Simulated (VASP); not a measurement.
# CdTe in VASP: a series of runs, part 2 of 2

VASP 6.6.1. Earlier steps stand in the parts before.

### Step 3. Single point, PBE+D3(BJ)

This run uses another cell than the first one.

Contents of INCAR:

```
SYSTEM = CdTe
ALGO = Normal
DIPOL = 0.5 0.5 0.500
EDIFF = 1E-6
ENCUT = 400
GGA = PE
GGA_COMPAT = .False.
IDIPOL = 3
ISIF = 2
ISMEAR = 0
IVDW = 12
LASPH = .True.
LCHARG = .True.
LDIPOL = .True.
LELF = .True.
LREAL = .False.
LVACPOTAV = .True.
LVHAR = .True.
LWAVE = .False.
NBANDS = 16
NELM = 120
NELMDL = -8
PREC = Accurate
SIGMA = 0.02
```

Contents of KPOINTS:

```
k-points
0
Gamma
  9 9 1
  0 0 0
```

Contents of POSCAR:

```
CdTe
1.0
    4.3290000000      0.0000000000      0.0000000000
   -2.1645000000      3.7490239730      0.0000000000
    0.0000000000      0.0000000000     28.0000000000
Cd Te
1 1
Direct
    0.3333333333      0.6666666667      0.5000000000
    0.6666666667      0.3333333333      0.5000000000
```

Potentials or basis: VASP PAW PBE potentials, release 64 (Cd, Te).

Launch:

```console
$ cat potpaw_PBE.64/Cd/POTCAR potpaw_PBE.64/Te/POTCAR > POTCAR
$ mpirun -np 1 vasp_std > vasp.out
```

OUTCAR:

```text
SYSTEM = CdTe
   EDIFF = 1E-6
   ENCUT = 400
   GGA = PE
   ISIF = 2
   ISMEAR = 0
   IVDW = 12
   LASPH = .True.
   LREAL = .False.
   NELM = 120
   NELMDL = -8
   PREC = Accurate
 IVDW          = 12

 ion  position               nearest neighbor table
   1  0.333  0.667  0.500-   2 2.50   2 2.50   2 2.50
   2  0.667  0.333  0.500-   1 2.50   1 2.50   1 2.50

  LATTYP: Found a hexagonal cell.
 ALAT       =     4.3290000000
 C/A-ratio  =     6.4680064680

  Lattice vectors:

 A1 = (   4.3290000000,   0.0000000000,   0.0000000000)
 A2 = (  -2.1645000000,   3.7490239730,   0.0000000000)
 A3 = (   0.0000000000,   0.0000000000,  28.0000000000)

Analysis of symmetry for initial positions (statically):
=====================================================================
 Subroutine PRICEL returns:
 Original cell was already a primitive cell.

 Routine SETGRP: Setting up the symmetry group for a
 hexagonal supercell.

 Subroutine GETGRP returns: Found 12 space group operations
 (whereof 12 operations were pure point group operations)
 out of a pool of 24 trial point group operations.

The static configuration has the point symmetry D_3h.
[... 151 lines left out ...]

 val. band max:       -3.9363754094   @ k =   0.0000   0.0000   0.0000
 cond. band min:      -2.0881847439   @ k =   0.0000   0.0000   0.0000
 fundamental gap:      1.8481906655
 Fermi energy:        -3.8028457167

 k-point     1 :       0.0000    0.0000    0.0000
  band No.  band energies     occupation
      1     -15.8051      2.00000
      2     -13.1179      2.00000
      3     -13.1179      2.00000
      4     -12.4115      2.00000
      5     -12.4115      2.00000
      6     -11.9593      2.00000
[... 205 lines left out ...]
      3     -12.6711      2.00000
      4     -12.5220      2.00000
      5     -12.4414      2.00000
      6     -11.5836      2.00000
[... 8 lines left out ...]
     15       4.0408      0.00000
     16       4.2167      0.00000

------------------------ aborting loop because EDIFF is reached ----------------------------------------

 Edisp (eV)   -0.36957

 E8    (eV) :    -0.1791

  FORCE on cell =-STRESS in cart. coord.  units (eV):
  Direction    XX          YY          ZZ          XY          YZ          ZX
  --------------------------------------------------------------------------------------
  -------------------------------------------------------------------------------------
  Total       8.81672     8.81672    -0.13105     0.00000     0.00000     0.00000
  in kB      31.08521    31.08521    -0.46203     0.00000     0.00000     0.00000
  external pressure =       20.57 kB  Pullay stress =        0.00 kB

 VOLUME and BASIS-vectors are now :
 -----------------------------------------------------------------------------
  energy-cutoff  :      400.00
  volume of cell :      454.43
      direct lattice vectors                 reciprocal lattice vectors
     4.329000000  0.000000000  0.000000000     0.231000231  0.133368046  0.000000000
    -2.164500000  3.749023973  0.000000000     0.000000000  0.266736091  0.000000000
     0.000000000  0.000000000 28.000000000     0.000000000  0.000000000  0.035714286

 POSITION                                       TOTAL-FORCE (eV/Angst)
 -----------------------------------------------------------------------------------
     -0.00000      2.49935     14.00000         0.000000      0.000000      0.000000
      2.16450      1.24967     14.00000         0.000000      0.000000      0.000000
 -----------------------------------------------------------------------------------
    total drift:                               -0.000005      0.000003     -0.000000

  FREE ENERGIE OF THE ION-ELECTRON SYSTEM (eV)
  ---------------------------------------------------
  free  energy   TOTEN  =        -3.8583963169 eV

  energy  without entropy=       -3.8583963169  energy(sigma->0) =       -3.85839632

 vacuum level on the upper side and lower side of the slab         1.098         1.098
```

OSZICAR:

```text
N       E                     dE             d eps       ncg     rms          rms(c)
DAV:   1     0.146557373361E+03    0.14656E+03   -0.44096E+03   384   0.600E+02
DAV:   2     0.902875270739E+01   -0.13753E+03   -0.12626E+03   552   0.154E+02
DAV:   3    -0.362318873002E+01   -0.12652E+02   -0.12608E+02   424   0.696E+01
[... 16 lines left out ...]
DAV:  20    -0.348881232194E+01   -0.20645E-04   -0.10286E-06   384   0.338E-03    0.180E-03
DAV:  21    -0.348881699477E+01   -0.46728E-05   -0.16730E-07   392   0.248E-03    0.154E-03
DAV:  22    -0.348882015666E+01   -0.31619E-05   -0.40804E-08   368   0.824E-04    0.129E-03
DAV:  23    -0.348882295135E+01   -0.27947E-05   -0.36356E-08   352   0.795E-04    0.202E-04
DAV:  24    -0.348882380603E+01   -0.85469E-06   -0.10928E-08   376   0.870E-04
   1 F= -.38583963E+01 E0= -.38583963E+01  d E =-.121929E-22
```

stdout:

```text
POSCAR found type information on POSCAR CdTe
 POSCAR found :  2 types and       2 ions
 scaLAPACK will be used
 LDA part: xc-table for (Slater+PW92), standard interpolation
 POSCAR, INCAR and KPOINTS ok, starting setup
 FFT: planning ... GRIDC
 FFT: planning ... GRID_SOFT
 FFT: planning ... GRID
 WAVECAR not read
 entering main loop
 -----------------------------------------------------------------------------
|                                                                             |
|           W    W    AA    RRRRR   N    N  II  N    N   GGGG   !!!           |
|           W    W   A  A   R    R  NN   N  II  NN   N  G    G  !!!           |
|           W    W  A    A  R    R  N N  N  II  N N  N  G       !!!           |
|           W WW W  AAAAAA  RRRRR   N  N N  II  N  N N  G  GGG   !            |
|           WW  WW  A    A  R   R   N   NN  II  N   NN  G    G                |
|           W    W  A    A  R    R  N    N  II  N    N   GGGG   !!!           |
|                                                                             |
|     Did not find any points to average over, which means that no vacuum     |
|     field-free region was found. Please increase the size of  your cell     |
|     in the dimension of the dipole correction to obtain accurate            |
|     workfunction values.                                                    |
|                                                                             |
 -----------------------------------------------------------------------------
```

Run time: 1.8 min. Hardware: 1 thread of Intel Xeon 8481C, shared host; peak memory 0.39 GiB.

What came out:

* Free energy: -3.8584 eV
* Band gap on the k mesh: 1.85 eV
* Dispersion energy per atom: -0.185 eV

Levels at points of the mesh, in eV from the valence-band top:
| k point | band 5 | band 6 | band 7 | band 8 | band 9 | band 10 | band 11 | band 12 | band 13 | band 14 |
| --- | --- | --- | --- | --- | --- | --- | --- | --- | --- | --- |
| (0.00, 0.00, 0.00) | -8.48 | -8.02 | -2.11 | 0.00 | 0.00 | 1.85 | 4.25 | 4.69 | 5.06 | 5.39 |

Caveat: spin-orbit coupling is left out, which moves the levels of the heavy elements.
